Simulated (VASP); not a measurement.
# SiGe4 (I4/m) in VASP: single point with PBE

Aim: the single point of SiGe4 with PBE.

Program: VASP 6.6.1. These are calculated values, not measurements. Logs are shortened: lines on timing, memory, paths and dates and some standing lists are left out, and cuts for length are marked.

## (1) The cell of the first run

Symmetry: I4/m, No. 87, tetragonal system. The conventional cell has a = 6.634 Å, b = 6.634 Å, c = 4.196 Å, α = 90.00°, β = 90.00°, γ = 90.00°. Within 3.9 Å of Si (site symmetry 4/m) lie 12 Ge at 2.97 Å. Within 3.9 Å of Ge (site symmetry m) lie 9 Ge at 2.97 Å and 3 Si at 2.97 Å.

## (2) Single point, PBE

Input file INCAR:

```
PREC     = Accurate       # precision mode
ENCUT    = 520            # plane-wave cutoff, eV
EDIFF    = 1E-7           # SCF threshold, eV
ISMEAR   = 0              # smearing method
SIGMA    = 0.1            # smearing width, eV
LREAL    = False          # projectors in reciprocal space
LASPH    = True           # aspherical terms in the spheres
NELM     = 80             # most SCF steps
ALGO     = Normal         # electronic algorithm
ISIF     = 2              # what is computed and relaxed
LWAVE    = False          # write WAVECAR
LCHARG   = False          # write CHGCAR
GGA      = PE             # functional
NBANDS   = 38             # bands
```

Input file KPOINTS:

```
Automatic mesh
0
Gamma
  6 6 6
```

Input file POSCAR:

```
SiGe4
1.0
   -3.3170840500      3.3170840500      2.0979081600
    3.3170840500     -3.3170840500      2.0979081600
    3.3170840500      3.3170840500     -2.0979081600
Si Ge
1 4
Direct
    0.0000000000      0.0000000000      0.0000000000
    0.8000000000      0.6000000000      0.4000000000
    0.6000000000      0.2000000000      0.8000000000
    0.4000000000      0.8000000000      0.2000000000
    0.2000000000      0.4000000000      0.6000000000
```

Potentials or basis: VASP PAW PBE potentials, release 64 (Si, Ge_d).

Started as:

```
cat potpaw_PBE.64/Si/POTCAR potpaw_PBE.64/Ge_d/POTCAR > POTCAR
mpirun -np 1 vasp_std > vasp.out
```

OUTCAR:

```text
PREC = Accurate
   ENCUT = 520
   EDIFF = 1E-7
   ISMEAR = 0
   LREAL = False
   LASPH = True
   NELM = 80
   ISIF = 2
   GGA = PE

 ion  position               nearest neighbor table
   1  0.000  0.000  0.000-   5 2.97   2 2.97   4 2.97   3 2.97   4 2.97   2 2.97   5 2.97   2 2.97
                             3 2.97   5 2.97   4 2.97   3 2.97
   2  0.800  0.600  0.400-   1 2.97   1 2.97   1 2.97
   3  0.600  0.200  0.800-   1 2.97   1 2.97   1 2.97
   4  0.400  0.800  0.200-   1 2.97   1 2.97   1 2.97
   5  0.200  0.400  0.600-   1 2.97   1 2.97   1 2.97

  LATTYP: Found a body centered tetragonal cell.
 ALAT       =     6.6341681000
 C/A-ratio  =     0.6324555327

  Lattice vectors:

 A1 = (  -3.3170840500,   3.3170840500,   2.0979081600)
 A2 = (   3.3170840500,  -3.3170840500,   2.0979081600)
 A3 = (   3.3170840500,   3.3170840500,  -2.0979081600)

Analysis of symmetry for initial positions (statically):
=====================================================================
 Subroutine PRICEL returns:
 Original cell was already a primitive cell.

 Routine SETGRP: Setting up the symmetry group for a
 body centered tetragonal supercell.

 Subroutine GETGRP returns: Found  8 space group operations
 (whereof  8 operations were pure point group operations)
 out of a pool of 16 trial point group operations.

The static configuration has the point symmetry C_4h.

Analysis of symmetry for dynamics (positions and initial velocities):
=====================================================================
 Subroutine PRICEL returns:
 Original cell was already a primitive cell.

 Routine SETGRP: Setting up the symmetry group for a
 body centered tetragonal supercell.

 Subroutine GETGRP returns: Found  8 space group operations
 (whereof  8 operations were pure point group operations)
 out of a pool of 16 trial point group operations.

The dynamic configuration has the point symmetry C_4h.

 Subroutine INISYM returns: Found  8 space group operations
 (whereof  8 operations are pure point group operations),
 and found     1 'primitive' translations

----------------------------------------------------------------------------------------

                                     Primitive cell

  volume of cell :      92.3335

  direct lattice vectors                    reciprocal lattice vectors
    -3.317084050  3.317084050  2.097908160     0.000000000  0.150734800  0.238332645
     3.317084050 -3.317084050  2.097908160     0.150734800  0.000000000  0.238332645
     3.317084050  3.317084050 -2.097908160     0.150734800  0.150734800  0.000000000

  length of vectors
     5.138804514  5.138804514  5.138804514     0.281998988  0.281998988  0.213171198

  position of ions in fractional coordinates (direct lattice)
     0.000000000  0.000000000  0.000000000
     0.800000000  0.600000000  0.400000000
     0.600000000  0.200000000  0.800000000
     0.400000000  0.800000000  0.200000000
     0.200000000  0.400000000  0.600000000

  ion indices of the primitive-cell ions
   primitive index   ion index
                 1           1
                 2           2
                 3           3
                 4           4
                 5           5

----------------------------------------------------------------------------------------

 KPOINTS: Automatic mesh

Automatic generation of k-mesh.
 Grid dimensions read from file:
 generate k-points for:    6    6    6

 Generating k-lattice:

  Cartesian coordinates                     Fractional coordinates (reciprocal lattice)
     0.000000000  0.025122467  0.039722107     0.166666667  0.000000000  0.000000000
     0.025122467  0.000000000  0.039722107     0.000000000  0.166666667  0.000000000
     0.025122467  0.025122467  0.000000000     0.000000000  0.000000000  0.166666667

  Length of vectors
     0.046999831  0.046999831  0.035528533

  Shift w.r.t. Gamma in fractional coordinates (k-lattice)
     0.000000000  0.000000000  0.000000000

 Subroutine IBZKPT returns following result:
 ===========================================

 Found     36 irreducible k-points:

 Following reciprocal coordinates:
            Coordinates               Weight
  0.000000  0.000000  0.000000      1.000000
  0.166667  0.000000  0.000000      8.000000
  0.333333  0.000000 -0.000000      8.000000
  0.500000  0.000000 -0.000000      4.000000
  0.166667  0.166667 -0.000000      8.000000
  0.333333  0.166667 -0.000000      8.000000
[... 16 lines left out ...]
 -0.333333  0.333333 -0.166667      4.000000
 -0.166667  0.333333  0.166667      8.000000
 [... further k-points ...]
   k-points           NKPTS =     36   k-points in BZ     NKDIM =     36   number of bands    NBANDS=     38
   number of dos      NEDOS =    301   number of ions     NIONS =      5
   total plane-waves  NPLWV =  64000
   dimension x,y,z NGX =    40 NGY =   40 NGZ =   40
   dimension x,y,z NGXF=    80 NGYF=   80 NGZF=   80
   ions per type =               1   4
   NGX,Y,Z   is equivalent  to a cutoff of  12.94, 12.94, 12.94 a.u.
   NGXF,Y,Z  is equivalent  to a cutoff of  25.88, 25.88, 25.88 a.u.
 SYSTEM =  unknown system
   PREC   = accura    normal or accurate (medium, high low for compatibility)
   ISTART =      0    job   : 0-new  1-cont  2-samecut
   ICHARG =      2    charge: 1-file 2-atom 10-const
   ISPIN  =      1    spin polarized calculation?
   LNONCOLLINEAR =      F non collinear calculations
   LSORBIT =      F    spin-orbit coupling
   LASPH  =      T    aspherical Exc in radial PAW
   ENCUT  =  520.0 eV  38.22 Ry    6.18 a.u.   9.55  9.55  9.55*2*pi/ulx,y,z
   NELM   =     80;   NELMIN=  2; NELMDL= -5     # of ELM steps
   EDIFF  = 0.1E-06   stopping-criterion for ELM
   LREAL  =      F    real-space projection
   EDIFFG = 0.1E-05   stopping-criterion for IOM
   NSW    =      0    number of steps for IOM
   IBRION =     -1    ionic relax: 0-MD 1-quasi-New 2-CG
   NFREE  =      0    steps in history (QN), initial steepest desc. (CG)
   ISIF   =      2    stress and relaxation
   ISYM   =      2    0-nonsym 1-usesym 2-fastsym
   POTIM  = 0.5000    time-step for ionic-motion
   TEBEG  =    0.0;   TEEND  =   0.0 temperature during run
   PSTRESS=    0.0 pullay stress
   NELECT =      60.0000    total number of electrons
   NUPDOWN=      -1.0000    fix difference up-down
   EMIN   =  10.00;   EMAX   =-10.00  energy-range for DOS
   EFERMI =   0.00;   METHOD = LEGACY
   ISMEAR =     0;   SIGMA  =   0.10  broadening in eV -4-tet -1-fermi 0-gaus
   EFERMI_NEDOS =   21; number of points for ismear=-14 and -15
   IALGO  =     38    algorithm
   IMIX   =      4    mixing-type and parameters
     AMIX     =   0.40;   BMIX     =  1.00
     AMIX_MAG =   1.60;   BMIX_MAG =  1.00
  volume/ion in A,a.u.               =      18.47       124.62
  Fermi-wavevector in a.u.,A,eV,Ry     =   1.417987  2.679606 27.357042  2.010686
  Thomas-Fermi vector in A             =   2.539159
   LORBIT       =      0    0 simple, 1 ext, 2 COOP (PROOUT), +10 PAW based schemes
   GGA     = PE    functional components
   LHFCALC =     F    Hartree Fock is set to
   AEXX    =    0.0000 exact exchange contribution
   IVDW    =     0    specifies the selected vdW correction
   LEPSILON=     F    determine dielectric tensor
   LRPA    =     F    only Hartree local field effects (RPA)
 non-spin polarized calculation
 Gauss-broadening in eV      SIGMA  =   0.10
  energy-cutoff  :      520.00
  volume of cell :       92.33
 maximum number of plane-waves:      2527
 NGX is ok and might be reduce to    40

 number of electron      59.9999981 magnetization

 Free energy of the ion-electron system (eV)
  ---------------------------------------------------
  ext. energy  EPLUGINS =         0.00000000
  ---------------------------------------------------
  free energy    TOTEN  =       -21.27200040 eV

  energy without entropy =      -21.25050015  energy(sigma->0) =      -21.26125028

 E-fermi :   7.1182     XC(G=0): -11.1696

 val. band max:        7.1109490679   @ k =   0.5000   0.0000  -0.0000
 cond. band min:       7.1344872702   @ k =   0.1667   0.0000   0.0000
 fundamental gap:      0.0235382023
 Fermi energy:         7.1182006250

 k-point     1 :       0.0000    0.0000    0.0000
  band No.  band energies     occupation
      1     -17.6698      2.00000
      2     -17.6698      2.00000
      3     -17.6692      2.00000
      4     -17.6681      2.00000
      5     -17.6640      2.00000
      6     -17.6640      2.00000
[... 30 lines left out ...]
     37       8.4775      0.00000
     38      16.1330      0.00000

 k-point     2 :       0.1667    0.0000    0.0000
  band No.  band energies     occupation
      1     -17.6797      2.00000
      2     -17.6766      2.00000
      3     -17.6666      2.00000
      4     -17.6635      2.00000
      5     -17.6598      2.00000
      6     -17.6569      2.00000
[... 30 lines left out ...]
     37      10.6079      0.00000
     38      13.8580      0.00000

 k-point     3 :       0.3333    0.0000   -0.0000
  band No.  band energies     occupation
      1     -17.6775      2.00000
      2     -17.6734      2.00000
      3     -17.6694      2.00000
      4     -17.6594      2.00000
      5     -17.6589      2.00000
      6     -17.6561      2.00000
[... 30 lines left out ...]
     37      11.7967      0.00000
     38      12.3587      0.00000

 k-point     4 :       0.5000    0.0000   -0.0000
  band No.  band energies     occupation
      1     -17.6723      2.00000
      2     -17.6702      2.00000
      3     -17.6686      2.00000
      4     -17.6602      2.00000
      5     -17.6568      2.00000
      6     -17.6544      2.00000
[... 30 lines left out ...]
     37      13.3119      0.00000
     38      13.3362      0.00000
[... 703 lines left out ...]
      4     -17.6675      2.00000
      5     -17.6615      2.00000
      6     -17.6587      2.00000
[... 30 lines left out ...]
     37      13.2692      0.00000
     38      13.3116      0.00000

 k-point    23 :      -0.3333    0.3333   -0.1667
  band No.  band energies     occupation
      1     -17.6988      2.00000
      2     -17.6895      2.00000
      3     -17.6780      2.00000
      4     -17.6735      2.00000
      5     -17.6667      2.00000
      6     -17.6513      2.00000
[... 30 lines left out ...]
     37      11.7675      0.00000
     38      12.3654      0.00000

 k-point    24 :      -0.1667    0.3333    0.1667
  band No.  band energies     occupation
      1     -17.6904      2.00000
      2     -17.6865      2.00000
      3     -17.6794      2.00000
      4     -17.6665      2.00000
      5     -17.6594      2.00000
      6     -17.6573      2.00000
[... 30 lines left out ...]
     37      10.6809      0.00000
     38      13.4429      0.00000

 [... further k-points ...]

------------------------ aborting loop because EDIFF is reached ----------------------------------------

  FORCE on cell =-STRESS in cart. coord.  units (eV):
  Direction    XX          YY          ZZ          XY          YZ          ZX
  --------------------------------------------------------------------------------------
  -------------------------------------------------------------------------------------
  Total        0.7281903      0.7281903      0.9173815      0.0000000     -0.0000000     -0.0000000
  in kB       12.6356056     12.6356056     15.9184626      0.0000004     -0.0000000     -0.0000000
  external PRESSURE =      13.7298913 kB  Pullay stress =       0.0000000 kB

 VOLUME and BASIS-vectors are now :
 -----------------------------------------------------------------------------
  energy-cutoff  :      520.00
  volume of cell :       92.33
      direct lattice vectors                 reciprocal lattice vectors
    -3.317084050  3.317084050  2.097908160     0.000000000  0.150734800  0.238332645
     3.317084050 -3.317084050  2.097908160     0.150734800  0.000000000  0.238332645
     3.317084050  3.317084050 -2.097908160     0.150734800  0.150734800  0.000000000

 POSITION                                       TOTAL-FORCE (eV/Angst)
 -----------------------------------------------------------------------------------
      0.00000      0.00000      0.00000         0.000000      0.000000      0.000000
      0.66342      1.99025      2.09791         0.080664     -0.151993      0.000000
      1.32683      3.98050      0.00000         0.151993      0.080664      0.000000
      1.99025     -0.66342      2.09791        -0.151993     -0.080664     -0.000000
      2.65367      1.32683      0.00000        -0.080664      0.151993     -0.000000
 -----------------------------------------------------------------------------------
    total drift:                                0.000000     -0.000000      0.000000

  FREE ENERGIE OF THE ION-ELECTRON SYSTEM (eV)
  ---------------------------------------------------
  free  energy   TOTEN  =       -21.2720004046 eV

  energy  without entropy=      -21.2505001537  energy(sigma->0) =      -21.26125028
```

It took 85 s on 1 thread of Intel Xeon 6975P-C (Granite Rapids), shared host; peak memory 0.29 GiB.

What came out:

* Free energy: -21.2720 eV
* Pressure: 1.4 GPa
* Largest force: 0.172 eV/Å
* Band gap on the k mesh: zero (bands 30 and 31 overlap by 2.62 eV)

Forces in eV/Å, atoms in the order of the input:
```
Si   0.000  0.000  0.000
Ge   0.081 -0.152  0.000
Ge   0.152  0.081  0.000
Ge  -0.152 -0.081  0.000
Ge  -0.081  0.152  0.000
```

Stress tensor (GPa, compression positive):
```
1.26 0.00 0.00
0.00 1.26 0.00
0.00 0.00 1.59
```

Levels at points of the mesh, in eV from the Fermi level:
| k point | band 28 | band 29 | band 30 | band 31 | band 32 | band 33 |
| --- | --- | --- | --- | --- | --- | --- |
| (0.00, 0.00, 0.00) | -1.84 | -1.53 | -1.01 | -1.01 | -0.97 | -0.89 |
| (0.50, 0.00, 0.00) | -3.09 | -0.09 | -0.07 | -0.01 | 0.09 | 3.10 |
| (0.50, 0.50, 0.00) | -2.62 | -2.38 | -2.38 | 2.33 | 2.37 | 2.62 |
| (0.50, 0.50, 0.50) | 1.14 | 1.19 | 1.51 | 2.19 | 2.19 | 2.19 |

The gap in the log of VASP goes by the Fermi energy; the results here count the filled bands.